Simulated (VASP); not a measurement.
# InP (F-43m) in VASP: single point with PBE

Aim: the single point of InP with PBE.

Program: VASP 6.6.1. These are calculated values, not measurements. Logs are shortened: lines on timing, memory, paths and dates and some standing lists are left out, and cuts for length are marked.

## Step 1: The cell of the first run

Symmetry: F-43m, No. 216, cubic system. The conventional cell has a = 5.960 Å, b = 5.960 Å, c = 5.960 Å, α = 90.00°, β = 90.00°, γ = 90.00°. Within 3.4 Å of In (site symmetry -43m) lie 4 P at 2.58 Å. Within 3.4 Å of P (site symmetry -43m) lie 4 In at 2.58 Å.

## Step 2: Single point, PBE

Contents of INCAR:

```
SYSTEM = InP
ALGO     = Normal         ! electronic algorithm
EDIFF    = 1E-7           ! SCF threshold, eV
ENCUT    = 520            ! plane-wave cutoff, eV
GGA      = PE             ! functional
ISIF     = 2              ! what is computed and relaxed
ISMEAR   = 0              ! smearing method
LASPH    = .TRUE.         ! aspherical terms in the spheres
LCHARG   = .FALSE.        ! write CHGCAR
LREAL    = .FALSE.        ! projectors in reciprocal space
LWAVE    = .FALSE.        ! write WAVECAR
NBANDS   = 36             ! bands
NELM     = 80             ! most SCF steps
PREC     = Accurate       ! precision mode
SIGMA    = 0.05           ! smearing width, eV
```

Contents of KPOINTS:

```
k-points
0
G
  9 9 4
  0 0 0
```

Contents of POSCAR:

```
InP
1.0
    2.9800342010     -2.9800342010      0.0000000000
    2.9800342010      0.0000000000     -2.9800342010
    5.9600684020      5.9600684020      5.9600684020
In P
3 3
Direct
    0.6666666667      0.6666666667      0.3333333333
    0.0000000000      0.0000000000      0.0000000000
    0.3333333333      0.3333333333      0.6666666667
    0.6666666667      0.6666666667      0.0833333333
    1.0000000000      1.0000000000      0.7500000000
    0.3333333333      0.3333333333      0.4166666667
```

Potentials or basis: VASP PAW PBE potentials, release 64 (In_d, P).

Command:

```
> cat potpaw_PBE.64/In_d/POTCAR potpaw_PBE.64/P/POTCAR > POTCAR
> mpirun -np 1 vasp_std > vasp.out
```

OUTCAR:

```text
SYSTEM = InP
   EDIFF = 1E-7
   ENCUT = 520
   GGA = PE
   ISIF = 2
   ISMEAR = 0
   LASPH = .TRUE.
   LREAL = .FALSE.
   NELM = 80
   PREC = Accurate

 ion  position               nearest neighbor table
   1  0.667  0.667  0.333-   6 2.58   6 2.58   4 2.58   6 2.58
   2  0.000  0.000  0.000-   4 2.58   4 2.58   4 2.58   5 2.58
   3  0.333  0.333  0.667-   5 2.58   5 2.58   5 2.58   6 2.58
   4  0.667  0.667  0.083-   2 2.58   1 2.58   2 2.58   2 2.58
   5  0.000  0.000  0.750-   3 2.58   2 2.58   3 2.58   3 2.58
   6  0.333  0.333  0.417-   3 2.58   1 2.58   1 2.58   1 2.58

  LATTYP: Found a hexagonal cell.
 ALAT       =     4.2144047834
 C/A-ratio  =     2.4494897428

  Lattice vectors:

 A1 = (  -2.9800342010,   0.0000000000,   2.9800342010)
 A2 = (   2.9800342010,  -2.9800342010,   0.0000000000)
 A3 = (   5.9600684020,   5.9600684020,   5.9600684020)

Analysis of symmetry for initial positions (statically):
=====================================================================
 Subroutine PRICEL returns following result:

  LATTYP: Found a face centered cubic cell.
 ALAT       =     5.9600684017

  Lattice vectors:

 A1 = (  -2.9800342010,  -2.9800342007,   0.0000000003)
 A2 = (   0.0000000000,  -2.9800342001,   2.9800342019)
 A3 = (  -2.9800342010,   0.0000000000,   2.9800342010)

   3 primitive cells build up your supercell.

 Routine SETGRP: Setting up the symmetry group for a
 hexagonal supercell.

 Subroutine GETGRP returns: Found  6 space group operations
 (whereof  6 operations were pure point group operations)
 out of a pool of 24 trial point group operations.

The static configuration has the point symmetry C_3v.

Analysis of symmetry for dynamics (positions and initial velocities):
=====================================================================
 Subroutine PRICEL returns following result:

  LATTYP: Found a face centered cubic cell.
 ALAT       =     5.9600684017

  Lattice vectors:

 A1 = (  -2.9800342010,  -2.9800342007,   0.0000000003)
 A2 = (   0.0000000000,  -2.9800342001,   2.9800342019)
 A3 = (  -2.9800342010,   0.0000000000,   2.9800342010)

   3 primitive cells build up your supercell.

 Routine SETGRP: Setting up the symmetry group for a
 hexagonal supercell.

 Subroutine GETGRP returns: Found  6 space group operations
 (whereof  6 operations were pure point group operations)
 out of a pool of 24 trial point group operations.

The dynamic configuration has the point symmetry C_3v.

 Subroutine INISYM returns: Found  6 space group operations
 (whereof  6 operations are pure point group operations),
 and found     3 'primitive' translations

----------------------------------------------------------------------------------------

                                     Primitive cell

  volume of cell :      52.9290

  direct lattice vectors                    reciprocal lattice vectors
    -2.980034201 -2.980034201  0.000000000    -0.167783309 -0.167783309 -0.167783309
     0.000000000 -2.980034200  2.980034202     0.167783309 -0.167783309  0.167783309
    -2.980034201  0.000000000  2.980034201    -0.167783309  0.167783309  0.167783309

  length of vectors
     4.214404783  4.214404783  4.214404783     0.290609216  0.290609216  0.290609216

  position of ions in fractional coordinates (direct lattice)
     0.000000000  0.000000000  1.000000000
     0.750000000  0.750000000  0.750000000

  ion indices of the primitive-cell ions
   primitive index   ion index
                 1           1
                 2           4

----------------------------------------------------------------------------------------

 KPOINTS: k-points

Automatic generation of k-mesh.
 Grid dimensions read from file:
 generate k-points for:    9    9    4

 Generating k-lattice:

  Cartesian coordinates                     Fractional coordinates (reciprocal lattice)
     0.012428393 -0.024856787  0.012428393     0.111111111  0.000000000  0.000000000
     0.012428393  0.012428393 -0.024856787     0.000000000  0.111111111  0.000000000
     0.013981942  0.013981942  0.013981942     0.000000000  0.000000000  0.250000000

  Length of vectors
     0.030443222  0.030443222  0.024217435

  Shift w.r.t. Gamma in fractional coordinates (k-lattice)
     0.000000000  0.000000000  0.000000000

 Subroutine IBZKPT returns following result:
 ===========================================

 Found     43 irreducible k-points:

 Following reciprocal coordinates:
            Coordinates               Weight
  0.000000  0.000000  0.000000      1.000000
  0.111111  0.000000  0.000000      6.000000
  0.222222  0.000000  0.000000      6.000000
  0.333333  0.000000  0.000000      6.000000
  0.444444  0.000000  0.000000      6.000000
  0.222222  0.111111 -0.000000      6.000000
[... 16 lines left out ...]
  0.333333  0.111111  0.250000     12.000000
  0.222222  0.333333  0.250000     12.000000
 [... further k-points ...]
   k-points           NKPTS =     43   k-points in BZ     NKDIM =     43   number of bands    NBANDS=     36
   number of dos      NEDOS =    301   number of ions     NIONS =      6
   total plane-waves  NPLWV =  81920
   dimension x,y,z NGX =    32 NGY =   32 NGZ =   80
   dimension x,y,z NGXF=    64 NGYF=   64 NGZF=  160
   ions per type =               3   3
   NGX,Y,Z   is equivalent  to a cutoff of  12.62, 12.62, 12.88 a.u.
   NGXF,Y,Z  is equivalent  to a cutoff of  25.25, 25.25, 25.77 a.u.
 SYSTEM =  InP
   PREC   = accura    normal or accurate (medium, high low for compatibility)
   ISTART =      0    job   : 0-new  1-cont  2-samecut
   ICHARG =      2    charge: 1-file 2-atom 10-const
   ISPIN  =      1    spin polarized calculation?
   LNONCOLLINEAR =      F non collinear calculations
   LSORBIT =      F    spin-orbit coupling
   LASPH  =      T    aspherical Exc in radial PAW
   ENCUT  =  520.0 eV  38.22 Ry    6.18 a.u.   7.84  7.84 19.19*2*pi/ulx,y,z
   NELM   =     80;   NELMIN=  2; NELMDL= -5     # of ELM steps
   EDIFF  = 0.1E-06   stopping-criterion for ELM
   LREAL  =      F    real-space projection
   EDIFFG = 0.1E-05   stopping-criterion for IOM
   NSW    =      0    number of steps for IOM
   IBRION =     -1    ionic relax: 0-MD 1-quasi-New 2-CG
   NFREE  =      0    steps in history (QN), initial steepest desc. (CG)
   ISIF   =      2    stress and relaxation
   ISYM   =      2    0-nonsym 1-usesym 2-fastsym
   POTIM  = 0.5000    time-step for ionic-motion
   TEBEG  =    0.0;   TEEND  =   0.0 temperature during run
   PSTRESS=    0.0 pullay stress
   NELECT =      54.0000    total number of electrons
   NUPDOWN=      -1.0000    fix difference up-down
   EMIN   =  10.00;   EMAX   =-10.00  energy-range for DOS
   EFERMI =   0.00;   METHOD = LEGACY
   ISMEAR =     0;   SIGMA  =   0.05  broadening in eV -4-tet -1-fermi 0-gaus
   EFERMI_NEDOS =   21; number of points for ismear=-14 and -15
   IALGO  =     38    algorithm
   IMIX   =      4    mixing-type and parameters
     AMIX     =   0.40;   BMIX     =  1.00
     AMIX_MAG =   1.60;   BMIX_MAG =  1.00
  volume/ion in A,a.u.               =      26.46       178.59
  Fermi-wavevector in a.u.,A,eV,Ry     =   1.142706  2.159401 17.766167  1.305776
  Thomas-Fermi vector in A             =   2.279403
   LORBIT       =      0    0 simple, 1 ext, 2 COOP (PROOUT), +10 PAW based schemes
   GGA     = PE    functional components
   LHFCALC =     F    Hartree Fock is set to
   AEXX    =    0.0000 exact exchange contribution
   IVDW    =     0    specifies the selected vdW correction
   LEPSILON=     F    determine dielectric tensor
   LRPA    =     F    only Hartree local field effects (RPA)
 non-spin polarized calculation
 Gauss-broadening in eV      SIGMA  =   0.05
  energy-cutoff  :      520.00
  volume of cell :      158.79
 maximum number of plane-waves:      4310
   NGX = 15   NGY = 15   NGZ = 39

 number of electron      54.0000005 magnetization

 Free energy of the ion-electron system (eV)
  ---------------------------------------------------
  ext. energy  EPLUGINS =         0.00000000
  ---------------------------------------------------
  free energy    TOTEN  =       -25.22384765 eV

  energy without entropy =      -25.22384765  energy(sigma->0) =      -25.22384765

 E-fermi :   4.8917     XC(G=0):  -9.0618

 val. band max:        4.6535997757   @ k =   0.0000   0.0000   0.0000
 cond. band min:       5.0912323989   @ k =   0.0000   0.0000   0.0000
 fundamental gap:      0.4376326232
 Fermi energy:         4.8916991460

 k-point     1 :       0.0000    0.0000    0.0000
  band No.  band energies     occupation
      1      -9.5147      2.00000
      2      -9.5147      2.00000
      3      -9.4408      2.00000
      4      -9.4407      2.00000
      5      -9.4407      2.00000
      6      -9.4135      2.00000
[... 28 lines left out ...]
     35       9.4988      0.00000
     36       9.4988      0.00000

 k-point     2 :       0.1111    0.0000    0.0000
  band No.  band energies     occupation
      1      -9.5230      2.00000
      2      -9.5198      2.00000
      3      -9.4525      2.00000
      4      -9.4361      2.00000
      5      -9.4352      2.00000
      6      -9.4098      2.00000
[... 28 lines left out ...]
     35       9.4219      0.00000
     36       9.5981      0.00000

 k-point     3 :       0.2222    0.0000    0.0000
  band No.  band energies     occupation
      1      -9.5474      2.00000
      2      -9.5308      2.00000
      3      -9.4817      2.00000
      4      -9.4246      2.00000
      5      -9.4218      2.00000
      6      -9.4031      2.00000
[... 28 lines left out ...]
     35       9.6618      0.00000
     36      10.0674      0.00000

 k-point     4 :       0.3333    0.0000    0.0000
  band No.  band energies     occupation
      1      -9.5757      2.00000
      2      -9.5426      2.00000
      3      -9.5147      2.00000
      4      -9.4120      2.00000
      5      -9.4073      2.00000
      6      -9.3997      2.00000
[... 28 lines left out ...]
     35      10.2096      0.00000
     36      10.4084      0.00000

 k-point     5 :       0.4444    0.0000    0.0000
  band No.  band energies     occupation
      1      -9.5937      2.00000
      2      -9.5476      2.00000
      3      -9.5387      2.00000
      4      -9.4033      2.00000
      5      -9.3996      2.00000
      6      -9.3964      2.00000
[... 655 lines left out ...]
 k-point    22 :       0.2222    0.1111    0.2500
  band No.  band energies     occupation
      1      -9.5441      2.00000
      2      -9.5177      2.00000
      3      -9.4812      2.00000
      4      -9.4240      2.00000
      5      -9.4214      2.00000
      6      -9.4076      2.00000
[... 28 lines left out ...]
     35       9.7336      0.00000
     36       9.8955      0.00000

 k-point    23 :       0.3333    0.1111    0.2500
  band No.  band energies     occupation
      1      -9.5533      2.00000
      2      -9.5487      2.00000
      3      -9.5048      2.00000
      4      -9.4163      2.00000
      5      -9.4124      2.00000
      6      -9.3969      2.00000
[... 28 lines left out ...]
     35       9.9240      0.00000
     36      10.0799      0.00000

 k-point    24 :       0.2222    0.3333    0.2500
  band No.  band energies     occupation
      1      -9.5623      2.00000
      2      -9.5320      2.00000
      3      -9.5135      2.00000
      4      -9.4087      2.00000
      5      -9.4049      2.00000
      6      -9.4038      2.00000
[... 28 lines left out ...]
     35       9.9840      0.00000
     36      10.2186      0.00000

 [... further k-points ...]

------------------------ aborting loop because EDIFF is reached ----------------------------------------

  FORCE on cell =-STRESS in cart. coord.  units (eV):
  Direction    XX          YY          ZZ          XY          YZ          ZX
  --------------------------------------------------------------------------------------
  -------------------------------------------------------------------------------------
  Total       -0.0624680     -0.0624680     -0.0624680     -0.0019842     -0.0019842     -0.0019842
  in kB       -0.6303083     -0.6303083     -0.6303083     -0.0200208     -0.0200208     -0.0200208
  external PRESSURE =      -0.6303083 kB  Pullay stress =       0.0000000 kB

 VOLUME and BASIS-vectors are now :
 -----------------------------------------------------------------------------
  energy-cutoff  :      520.00
  volume of cell :      158.79
      direct lattice vectors                 reciprocal lattice vectors
     2.980034201 -2.980034201  0.000000000     0.111855540 -0.223711079  0.111855540
     2.980034201  0.000000000 -2.980034201     0.111855540  0.111855540 -0.223711079
     5.960068402  5.960068402  5.960068402     0.055927770  0.055927770  0.055927770

 POSITION                                       TOTAL-FORCE (eV/Angst)
 -----------------------------------------------------------------------------------
      5.96007     -0.00000     -0.00000         0.000114      0.000114      0.000114
      0.00000      0.00000      0.00000         0.000114      0.000114      0.000114
      5.96007      2.98003      2.98003         0.000114      0.000114      0.000114
      4.47005     -1.49002     -1.49002        -0.000114     -0.000114     -0.000114
      4.47005      4.47005      4.47005        -0.000114     -0.000114     -0.000114
      4.47005      1.49002      1.49002        -0.000114     -0.000114     -0.000114
 -----------------------------------------------------------------------------------
    total drift:                                0.000001      0.000001      0.000001

  FREE ENERGIE OF THE ION-ELECTRON SYSTEM (eV)
  ---------------------------------------------------
  free  energy   TOTEN  =       -25.2238476542 eV

  energy  without entropy=      -25.2238476542  energy(sigma->0) =      -25.22384765
```

Run time: 6.9 min. Hardware: 1 thread of Intel Xeon 8259CL, shared host; peak memory 0.37 GiB.

What came out:

```
Free energy            : -25.2238 eV
Pressure               : -0.1 GPa
Band gap on the k mesh : 0.44 eV
```

Caveat: semilocal functionals underestimate gaps, and a narrow one can read as zero; spin-orbit coupling is left out, which moves the levels of the heavy elements.
